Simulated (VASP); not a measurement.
# CdS (P6_3mc) in VASP: elastic constants with PBEsol

Aim: the elastic constants of CdS with PBEsol.

Everything below comes from runs of VASP 6.6.1. Logs are shortened: lines on timing, memory, paths and dates and some standing lists are left out, and cuts for length are marked.

## (1) The cell of the first run

The structure is hexagonal, space group P6_3mc (No. 186). The conventional cell has a = 4.124 Å, b = 4.124 Å, c = 6.710 Å, α = 90.00°, β = 90.00°, γ = 120.00°. Cd (site symmetry 3m) has 4 S at 2.52 to 2.53 Å within 3.3 Å. Within 3.3 Å of S (site symmetry 3m) lie 4 Cd at 2.52 to 2.53 Å.

## (2) Elastic constants, PBEsol

The input, INCAR:

```
PREC     = Accurate       # precision mode
ENCUT    = 600            # plane-wave cutoff, eV
EDIFF    = 1E-8           # SCF threshold, eV
ISMEAR   = 0              # smearing method
SIGMA    = 0.01           # smearing width, eV
LREAL    = False          # projectors in reciprocal space
LASPH    = True           # aspherical terms in the spheres
NELM     = 60             # most SCF steps
ALGO     = Normal         # electronic algorithm
ISIF     = 3              # what is computed and relaxed
LWAVE    = False          # write WAVECAR
LCHARG   = False          # write CHGCAR
GGA      = PS             # functional
IBRION   = 6              # ionic algorithm
NFREE    = 2            
POTIM    = 0.015          # step
NSW      = 1              # ionic steps
```

The input, KPOINTS:

```
Automatic mesh
0
Gamma
  6 6 4
```

The input, POSCAR:

```
CdS
1.0
    4.1238575837      0.0000000000      0.0000000000
   -2.0619287918      3.5713654290      0.0000000000
    0.0000000000      0.0000000000      6.7096908727
Cd S
2 2
Direct
    0.3333333333      0.6666666667     -0.0007769969
    0.6666666667      0.3333333333      0.4992230031
    0.3333333333      0.6666666667      0.3757769969
    0.6666666667      0.3333333333      0.8757769969
```

Potentials or basis: VASP PAW PBE potentials, release 64 (Cd, S).

Command:

```console
cat potpaw_PBE.64/Cd/POTCAR potpaw_PBE.64/S/POTCAR > POTCAR
mpirun -np 1 vasp_std > vasp.out
```

OUTCAR:

```text
PREC = Accurate
   ENCUT = 600
   EDIFF = 1E-8
   ISMEAR = 0
   LREAL = False
   LASPH = True
   NELM = 60
   ISIF = 3
   GGA = PS
   IBRION = 6
   NFREE = 2
   POTIM = 0.015
   NSW = 1

 ion  position               nearest neighbor table
   1  0.333  0.667  0.999-   4 2.52   4 2.52   4 2.52   3 2.53
   2  0.667  0.333  0.499-   3 2.52   3 2.52   3 2.52   4 2.53
   3  0.333  0.667  0.376-   2 2.52   2 2.52   2 2.52   1 2.53
   4  0.667  0.333  0.876-   1 2.52   1 2.52   1 2.52   2 2.53

  LATTYP: Found a hexagonal cell.
 ALAT       =     4.1238575837
 C/A-ratio  =     1.6270423351

  Lattice vectors:

 A1 = (   4.1238575837,   0.0000000000,   0.0000000000)
 A2 = (  -2.0619287918,   3.5713654290,   0.0000000000)
 A3 = (   0.0000000000,   0.0000000000,   6.7096908727)

Analysis of symmetry for initial positions (statically):
=====================================================================
 Subroutine PRICEL returns:
 Original cell was already a primitive cell.

 Routine SETGRP: Setting up the symmetry group for a
 hexagonal supercell.

 Subroutine GETGRP returns: Found 12 space group operations
 (whereof  6 operations were pure point group operations)
 out of a pool of 24 trial point group operations.

The static configuration has the point symmetry C_3v.
 The point group associated with its full space group is C_6v.

Analysis of symmetry for dynamics (positions and initial velocities):
=====================================================================
 Subroutine PRICEL returns:
 Original cell was already a primitive cell.

 Routine SETGRP: Setting up the symmetry group for a
 hexagonal supercell.

 Subroutine GETGRP returns: Found 12 space group operations
 (whereof  6 operations were pure point group operations)
 out of a pool of 24 trial point group operations.

The dynamic configuration has the point symmetry C_3v.
[... 342 lines left out ...]
 number of electron      36.0000002 magnetization

 Free energy of the ion-electron system (eV)
  ---------------------------------------------------
  ext. energy  EPLUGINS =         0.00000000
  ---------------------------------------------------
  free energy    TOTEN  =       -13.62957938 eV

  energy without entropy =      -13.62957938  energy(sigma->0) =      -13.62957938

 E-fermi :   1.3448     XC(G=0):  -9.3895

 val. band max:        1.2483229674   @ k =   0.0000   0.0000   0.0000
 cond. band min:       2.3426750125   @ k =   0.0000   0.0000   0.0000
 fundamental gap:      1.0943520452
 Fermi energy:         1.3448169569

 k-point     1 :       0.0000    0.0000    0.0000
  band No.  band energies     occupation
      1     -11.1669      2.00000
      2     -10.7155      2.00000
      3      -6.4852      2.00000
      4      -6.4684      2.00000
      5      -6.4684      2.00000
      6      -6.3796      2.00000
[... 620 lines left out ...]
  FREE ENERGIE OF THE ION-ELECTRON SYSTEM (eV)
  ---------------------------------------------------
  free  energy   TOTEN  =       -13.6295793768 eV

  energy  without entropy=      -13.6295793768  energy(sigma->0) =      -13.62957938

 INTERNAL STRAIN TENSORS FROM STRAINED CELLS
 ============================================

 INTERNAL STRAIN TENSOR FOR ION    1 for displacements in x,y,z  (eV/Angst):
          X           Y           Z          XY          YZ          ZX
  --------------------------------------------------------------------------------
  x    -0.00000     0.00000    -0.00000    -5.65420    -0.00000    -4.05449
  y    -5.67361     5.68224    -0.00000     0.00000    -4.05438    -0.00003
  z    -4.01069    -4.01469     7.79826     0.00036     0.00397    -0.00002

 INTERNAL STRAIN TENSORS FROM DISPLACED ATOMS
 ============================================

 INTERNAL STRAIN TENSOR FOR ION    1 for displacements in x,y,z  (eV/Angst):
          X           Y           Z          XY          YZ          ZX
  --------------------------------------------------------------------------------
  x    -0.00000     0.00000     0.00000    -5.64418    -0.00000    -4.06733
  y    -5.64418     5.64418    -0.00000     0.00000    -4.06733    -0.00000
  z    -3.98900    -3.98900     7.75476    -0.00000    -0.00000     0.00000

 INTERNAL STRAIN TENSOR FOR ION    4 for displacements in x,y,z  (eV/Angst):
          X           Y           Z          XY          YZ          ZX
  --------------------------------------------------------------------------------
  x     0.00000    -0.00000     0.00000     6.91641     0.00000     4.05566
  y     6.91641    -6.91641    -0.00000    -0.00000     4.05566     0.00000
  z     3.99361     3.99361    -7.75037     0.00000     0.00000     0.00000

 Eigenvectors and eigenvalues of the dynamical matrix
 ----------------------------------------------------

   1 f  =    8.937085 THz    56.153362 2PiTHz  298.109074 cm-1    36.960798 meV
             X         Y         Z           dx          dy          dz
     -0.000000  2.380910  6.704477    -0.000000    0.000000    0.122082
      2.061929  1.190455  3.349632     0.000000   -0.000000   -0.122082
     -0.000000  2.380910  2.521347    -0.000000    0.000000   -0.696488
      2.061929  1.190455  5.876193     0.000000   -0.000000    0.696488
[... 71 lines left out ...]
  12 f/i=    0.003348 THz     0.021038 2PiTHz    0.111688 cm-1     0.013848 meV
             X         Y         Z           dx          dy          dz
     -0.000000  2.380910  6.704477    -0.000000    0.000000    0.623560
      2.061929  1.190455  3.349632    -0.000000    0.000000    0.623560
     -0.000000  2.380910  2.521347    -0.000000    0.000000    0.333426
      2.061929  1.190455  5.876193    -0.000000    0.000000    0.333426

--------------------------------------------------------------------------------------------------------

 ELASTIC MODULI CONTR FROM IONIC RELAXATION (kBar)
 Direction    XX          YY          ZZ          XY          YZ          ZX
 --------------------------------------------------------------------------------
 XX        -351.7441    142.8975    202.8281     -0.0000      0.0000     -0.0000
 YY         142.8975   -351.7441    202.8281     -0.0000     -0.0000      0.0000
 ZZ         202.8281    202.8281   -393.9660      0.0000      0.0000     -0.0000
 XY          -0.0000     -0.0000      0.0000   -247.3208     -0.0000      0.0000
 YZ           0.0000      0.0000      0.0000     -0.0000   -101.5302     -0.0000
 ZX          -0.0000      0.0000     -0.0000     -0.0000     -0.0000   -101.5301
 --------------------------------------------------------------------------------

 TOTAL ELASTIC MODULI (kBar)
 Direction    XX          YY          ZZ          XY          YZ          ZX
 --------------------------------------------------------------------------------
 XX         867.8056    539.9906    465.4708      0.0000      0.0000     -0.0000
 YY         539.9906    867.8056    465.4708      0.0000     -0.0000      0.0000
 ZZ         465.4708    465.4708    961.3710      0.0000      0.0000     -0.0000
 XY           0.0000      0.0000      0.0000    163.9075     -0.0000      0.0000
 YZ           0.0000      0.0000      0.0000     -0.0000    146.8763      0.0000
 ZX          -0.0000      0.0000     -0.0000     -0.0000      0.0000    146.8763
 --------------------------------------------------------------------------------
```

OSZICAR:

```text
N       E                     dE             d eps       ncg     rms          rms(c)
DAV:   1     0.269727014475E+03    0.26973E+03   -0.19247E+04   924   0.169E+03
DAV:   2     0.163287046325E+01   -0.26809E+03   -0.26052E+03  1014   0.378E+02
DAV:   3    -0.144379852292E+02   -0.16071E+02   -0.16018E+02  1134   0.918E+01
[... 287 lines left out ...]
DAV:   6    -0.136295795688E+02   -0.15918E-06   -0.32140E-06  1260   0.176E-02    0.112E-02
DAV:   7    -0.136295794206E+02    0.14824E-06   -0.38004E-07  1258   0.404E-03    0.545E-03
DAV:   8    -0.136295793815E+02    0.39109E-07   -0.49753E-07  1146   0.430E-03    0.133E-03
DAV:   9    -0.136295793754E+02    0.60627E-08   -0.10653E-07  1122   0.272E-03    0.491E-04
DAV:  10    -0.136295793768E+02   -0.13347E-08   -0.65005E-09   564   0.529E-04
  21 F= -.13629579E+02 E0= -.13629579E+02  d E =-.286098E-44
```

stdout:

```text
POSCAR found type information on POSCAR CdS
 POSCAR found :  2 types and       4 ions
 scaLAPACK will be used
 -----------------------------------------------------------------------------
|                                                                             |
|                                                                             |
|     You enforced a specific xc type in the INCAR file but a different       |
|     I HOPE YOU KNOW WHAT YOU ARE DOING!                                     |
[... 40 lines left out ...]
 Finite differences progress:
 bond charge predicted
 Finite differences progress:
 bond charge predicted
 Finite differences progress:
 bond charge predicted
 Finite differences progress:
 bond charge predicted
 Finite differences progress:
 bond charge predicted
 Finite differences progress:
 bond charge predicted
 Finite differences progress:
```

Wall time 32 min (1 thread of Intel Xeon 8259CL, shared host); peak memory 0.44 GiB.

What came out:

- Voigt bulk modulus: 63 GPa
- Highest phonon frequency at Γ, LO-TO splitting left out: 298 cm⁻¹

Phonon frequencies in cm⁻¹ (negative: imaginary):
```tsv
q point	frequencies
(0.000, 0.000, 0.000)	0 0 0 40 40 134 232 240 240 253 253 298
```

Elastic tensor in Voigt notation (GPa, in the Cartesian axes of the cell as first typed):
```
87 54 47  0  0  0
54 87 47  0  0  0
47 47 97  0  0  0
 0  0  0 15  0  0
 0  0  0  0 15  0
 0  0  0  0  0 16
```

Clamped-ion elastic tensor (GPa):
```
122  40  27   0   0   0
 40 122  27   0   0   0
 27  27 136   0   0   0
  0   0   0  25   0   0
  0   0   0   0  25   0
  0   0   0   0   0  41
```

Note on the elastic constants: the cell is under a pressure of 0.38 GPa, the mean of the first three numbers on the first "in kB" line of OUTCAR. By convention, VASP's IBRION = 6 tables give the curvature of the energy in logarithmic strain, while the moduli and stability follow from the slopes of stress against strain. In a stressed cell the two differ by the pressure in the nine constants of the upper-left block (C11, C12, …, C33). So 0.38 GPa was added to those nine, and the others, such as C44, are unchanged. The table in the OUTCAR excerpt is as VASP printed it.

Caveat: the PAW data sets were made with another functional, which shifts forces and pressure a little.
